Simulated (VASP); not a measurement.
# NaAg3 (Pm-3m) in VASP: a series of runs

Runs on NaAg3. Level: LDA. Tasks: single point.

Everything below comes from runs of VASP 6.6.1. Logs are shortened: lines on timing, memory, paths and dates and some standing lists are left out, and cuts for length are marked.

### 1 The cell of the first run

It takes space group Pm-3m (No. 221, cubic). Conventional cell: a = 4.070 Å, b = 4.070 Å, c = 4.070 Å, α = 90.00°, β = 90.00°, γ = 90.00°. Within 3.8 Å of Na (site symmetry m-3m) lie 12 Ag at 2.88 Å. Ag (site symmetry 4/mmm) has 4 Na at 2.88 Å and 8 Ag at 2.88 Å within 3.8 Å.

### 2 Single point, LDA

File INCAR:

```
PREC = Accurate
ENCUT = 500
EDIFF = 1E-6
ISMEAR = -1
SIGMA = 0.1
LREAL = False
LASPH = True
NELM = 120
ALGO = Normal
ISIF = 2
LWAVE = False
LCHARG = True
LELF = True
LVHAR = True
NBANDS = 28
GGA_COMPAT = False
```

File KPOINTS:

```
Automatic mesh
0
Gamma
  5 5 5
```

File POSCAR:

```
NaAg3
1.0
    4.0699403956      0.0000000000      0.0000000000
    0.0000000000      4.0699403956      0.0000000000
    0.0000000000      0.0000000000      4.0699403956
Na Ag
1 3
Direct
    0.0000000000      0.0000000000      0.0000000000
    0.0000000000      0.5000000000      0.5000000000
    0.5000000000      0.0000000000      0.5000000000
    0.5000000000      0.5000000000      0.0000000000
```

Potentials or basis: VASP PAW LDA potentials, release 64 (Na_pv, Ag).

On the command line:

```
$ cat potpaw_LDA.64/Na_pv/POTCAR potpaw_LDA.64/Ag/POTCAR > POTCAR
$ mpirun -np 1 vasp_std > vasp.out
```

OUTCAR:

```text
PREC = Accurate
   ENCUT = 500
   EDIFF = 1E-6
   ISMEAR = -1
   LREAL = False
   LASPH = True
   NELM = 120
   ISIF = 2

 ion  position               nearest neighbor table
   1  0.000  0.000  0.000-   2 2.88   3 2.88   4 2.88   2 2.88   3 2.88   2 2.88   4 2.88   2 2.88
                             3 2.88   4 2.88   3 2.88   4 2.88
   2  0.000  0.500  0.500-   1 2.88   3 2.88   4 2.88   1 2.88   4 2.88   1 2.88   3 2.88   1 2.88
                             3 2.88   4 2.88   4 2.88   3 2.88
   3  0.500  0.000  0.500-   1 2.88   2 2.88   4 2.88   1 2.88   4 2.88   2 2.88   4 2.88   4 2.88
                             1 2.88   2 2.88   1 2.88   2 2.88
   4  0.500  0.500  0.000-   1 2.88   2 2.88   3 2.88   2 2.88   3 2.88   1 2.88   3 2.88   3 2.88
                             1 2.88   2 2.88   2 2.88   1 2.88

  LATTYP: Found a simple cubic cell.
 ALAT       =     4.0699403956

  Lattice vectors:

 A1 = (   4.0699403956,   0.0000000000,   0.0000000000)
 A2 = (   0.0000000000,   4.0699403956,   0.0000000000)
 A3 = (   0.0000000000,   0.0000000000,   4.0699403956)

Analysis of symmetry for initial positions (statically):
=====================================================================
 Subroutine PRICEL returns:
 Original cell was already a primitive cell.

 Routine SETGRP: Setting up the symmetry group for a
 simple cubic supercell.

 Subroutine GETGRP returns: Found 48 space group operations
 (whereof 48 operations were pure point group operations)
 out of a pool of 48 trial point group operations.

The static configuration has the point symmetry O_h .

Analysis of symmetry for dynamics (positions and initial velocities):
=====================================================================
 Subroutine PRICEL returns:
 Original cell was already a primitive cell.

 Routine SETGRP: Setting up the symmetry group for a
 simple cubic supercell.

 Subroutine GETGRP returns: Found 48 space group operations
 (whereof 48 operations were pure point group operations)
 out of a pool of 48 trial point group operations.

The dynamic configuration has the point symmetry O_h .

 Subroutine INISYM returns: Found 48 space group operations
 (whereof 48 operations are pure point group operations),
 and found     1 'primitive' translations

----------------------------------------------------------------------------------------

                                     Primitive cell

  volume of cell :      67.4162
[... 77 lines left out ...]
   NELM   =    120;   NELMIN=  2; NELMDL= -5     # of ELM steps
   EDIFF  = 0.1E-05   stopping-criterion for ELM
   LREAL  =      F    real-space projection
   EDIFFG = 0.1E-04   stopping-criterion for IOM
   NSW    =      0    number of steps for IOM
   IBRION =     -1    ionic relax: 0-MD 1-quasi-New 2-CG
   NFREE  =      0    steps in history (QN), initial steepest desc. (CG)
   ISIF   =      2    stress and relaxation
   ISYM   =      2    0-nonsym 1-usesym 2-fastsym
   POTIM  = 0.5000    time-step for ionic-motion
   TEBEG  =    0.0;   TEEND  =   0.0 temperature during run
   PSTRESS=    0.0 pullay stress
   NELECT =      40.0000    total number of electrons
   NUPDOWN=      -1.0000    fix difference up-down
   EMIN   =  10.00;   EMAX   =-10.00  energy-range for DOS
   EFERMI =   0.00;   METHOD = LEGACY
   ISMEAR =    -1;   SIGMA  =   0.10  broadening in eV -4-tet -1-fermi 0-gaus
   EFERMI_NEDOS =   21; number of points for ismear=-14 and -15
   IALGO  =     38    algorithm
   IMIX   =      4    mixing-type and parameters
     AMIX     =   0.40;   BMIX     =  1.00
     AMIX_MAG =   1.60;   BMIX_MAG =  1.00
  volume/ion in A,a.u.               =      16.85       113.74
  Fermi-wavevector in a.u.,A,eV,Ry     =   1.375646  2.599595 25.747702  1.892403
  Thomas-Fermi vector in A             =   2.500963
   LORBIT       =      0    0 simple, 1 ext, 2 COOP (PROOUT), +10 PAW based schemes
   GGA     = CA    functional components
   LHFCALC =     F    Hartree Fock is set to
   AEXX    =    0.0000 exact exchange contribution
   IVDW    =     0    specifies the selected vdW correction
   LEPSILON=     F    determine dielectric tensor
   LRPA    =     F    only Hartree local field effects (RPA)
 non-spin polarized calculation
  energy-cutoff  :      500.00
  volume of cell :       67.42
 maximum number of plane-waves:      1743
 NGX is ok and might be reduce to    30

 number of electron      39.9999981 magnetization

 Free energy of the ion-electron system (eV)
  ---------------------------------------------------
  ext. energy  EPLUGINS =         0.00000000
  ---------------------------------------------------
  free energy    TOTEN  =       -12.67275391 eV

  energy without entropy =      -12.62882868  energy(sigma->0) =      -12.65079130

 E-fermi :   6.9085     XC(G=0): -11.8619

 val. band max:        6.8309879770   @ k =   0.2000   0.0000   0.0000
 cond. band min:       7.0075056018   @ k =   0.4000   0.4000   0.4000
 fundamental gap:      0.1765176249
 Fermi energy:         6.9084905828

 k-point     1 :       0.0000    0.0000    0.0000
  band No.  band energies     occupation
      1     -16.6071      2.00000
      2     -16.6071      2.00000
      3     -16.6071      2.00000
      4      -0.4570      2.00000
      5       0.5463      2.00000
      6       0.8751      2.00000
[... 299 lines left out ...]
     27      21.5980      0.00000
     28      21.6003      0.00000

------------------------ aborting loop because EDIFF is reached ----------------------------------------

  FORCE on cell =-STRESS in cart. coord.  units (eV):
  Direction    XX          YY          ZZ          XY          YZ          ZX
  --------------------------------------------------------------------------------------
  -------------------------------------------------------------------------------------
  Total        0.0637332      0.0637332      0.0637332     -0.0000000     -0.0000000     -0.0000000
  in kB        1.5146489      1.5146489      1.5146489     -0.0000000     -0.0000000     -0.0000000
  external PRESSURE =       1.5146489 kB  Pullay stress =       0.0000000 kB

 VOLUME and BASIS-vectors are now :
 -----------------------------------------------------------------------------
  energy-cutoff  :      500.00
  volume of cell :       67.42
      direct lattice vectors                 reciprocal lattice vectors
     4.069940396  0.000000000  0.000000000     0.245703844  0.000000000  0.000000000
     0.000000000  4.069940396  0.000000000     0.000000000  0.245703844  0.000000000
     0.000000000  0.000000000  4.069940396     0.000000000  0.000000000  0.245703844

 POSITION                                       TOTAL-FORCE (eV/Angst)
 -----------------------------------------------------------------------------------
      0.00000      0.00000      0.00000         0.000000      0.000000      0.000000
      0.00000      2.03497      2.03497         0.000000      0.000000      0.000000
      2.03497      0.00000      2.03497         0.000000      0.000000      0.000000
      2.03497      2.03497      0.00000         0.000000      0.000000      0.000000
 -----------------------------------------------------------------------------------
    total drift:                                0.000000      0.000000     -0.000000

  FREE ENERGIE OF THE ION-ELECTRON SYSTEM (eV)
  ---------------------------------------------------
  free  energy   TOTEN  =       -12.6727539142 eV

  energy  without entropy=      -12.6288286800  energy(sigma->0) =      -12.65079130
```

OSZICAR:

```text
N       E                     dE             d eps       ncg     rms          rms(c)
DAV:   1     0.304407515348E+03    0.30441E+03   -0.20105E+04   568   0.152E+03
DAV:   2    -0.609092850516E+00   -0.30502E+03   -0.29228E+03   572   0.372E+02
DAV:   3    -0.137113268770E+02   -0.13102E+02   -0.12945E+02   636   0.830E+01
DAV:   4    -0.138454849088E+02   -0.13416E+00   -0.13409E+00   640   0.800E+00
DAV:   5    -0.138478222094E+02   -0.23373E-02   -0.23373E-02   604   0.104E+00    0.829E+00
DAV:   6    -0.127232710567E+02    0.11246E+01   -0.41519E+00   620   0.162E+01    0.518E+00
DAV:   7    -0.126917372515E+02    0.31534E-01   -0.58938E-02   600   0.202E+00    0.288E+00
DAV:   8    -0.126728724641E+02    0.18865E-01   -0.28770E-03   764   0.483E-01    0.930E-02
DAV:   9    -0.126727540321E+02    0.11843E-03   -0.21483E-04   616   0.133E-01    0.232E-02
DAV:  10    -0.126727541778E+02   -0.14573E-06   -0.21015E-05   680   0.406E-02    0.102E-02
DAV:  11    -0.126727539142E+02    0.26365E-06   -0.22047E-06   524   0.182E-02
   1 F= -.12672754E+02 E0= -.12650791E+02  d E =-.439252E-01
```

stdout:

```text
POSCAR found type information on POSCAR NaAg
 POSCAR found :  2 types and       4 ions
 scaLAPACK will be used
 LDA part: xc-table for (Slater(with rela. corr.)+CA(PZ))
 , standard interpolation
 POSCAR, INCAR and KPOINTS ok, starting setup
 FFT: planning ... GRIDC
 FFT: planning ... GRID_SOFT
 FFT: planning ... GRID
 WAVECAR not read
 entering main loop
```

Run time: 22 s. Hardware: 1 thread of Intel Xeon 8481C, shared host; peak memory 0.15 GiB.

What came out:

```yaml
Free_energy: -12.6728 eV
Pressure: 0.2 GPa
Band_gap_on_the_k_mesh: zero (bands 20 and 21 overlap by 2.30 eV)
```

### 3 Single point, LDA

This run uses another cell than the first one, of 17.19 Å³/atom.

File INCAR:

```
SYSTEM = NaAg3
  ALGO = Normal
  EDIFF = 1E-6
  ENCUT = 500
  GGA_COMPAT = .False.
  ISIF = 2
  ISMEAR = -1
  LASPH = .True.
  LCHARG = .False.
  LREAL = .False.
  LWAVE = .False.
  NBANDS = 28
  NELM = 120
  PREC = Accurate
  SIGMA = 0.1
```

File KPOINTS:

```
k-points
0
Gamma
  5 5 5
  0 0 0
```

File POSCAR:

```
NaAg3
1.0
    4.0968944288      0.0000000000      0.0000000000
    0.0000000000      4.0968944288      0.0000000000
    0.0000000000      0.0000000000      4.0968944288
Na Ag
1 3
Direct
    0.0000000000      0.0000000000      0.0000000000
    0.0000000000      0.5000000000      0.5000000000
    0.5000000000      0.0000000000      0.5000000000
    0.5000000000      0.5000000000      0.0000000000
```

Potentials or basis: VASP PAW LDA potentials, release 64 (Na_pv, Ag).

On the command line:

```
$ cat potpaw_LDA.64/Na_pv/POTCAR potpaw_LDA.64/Ag/POTCAR > POTCAR
$ mpirun -np 1 vasp_std > vasp.out
```

Run time: 14 s. Hardware: 1 thread of Intel Xeon 8481C, shared host; peak memory 0.15 GiB.

It converged, with:

| Quantity | Value |
| --- | --- |
| Free energy | -12.6678 eV |
| Pressure | -1.4 GPa |
| Band gap on the k mesh | zero (bands 20 and 21 overlap by 2.33 eV) |

Levels at points of the mesh, in eV from the Fermi level:
```
           k point  band 17  band 18  band 19  band 20  band 21  band 22  band 23  band 24
(0.00, 0.00, 0.00)    -2.89    -2.89    -2.89     2.04     2.04     2.04     5.33     5.33
```

The gap in the log of VASP goes by the Fermi energy; the results here count the filled bands.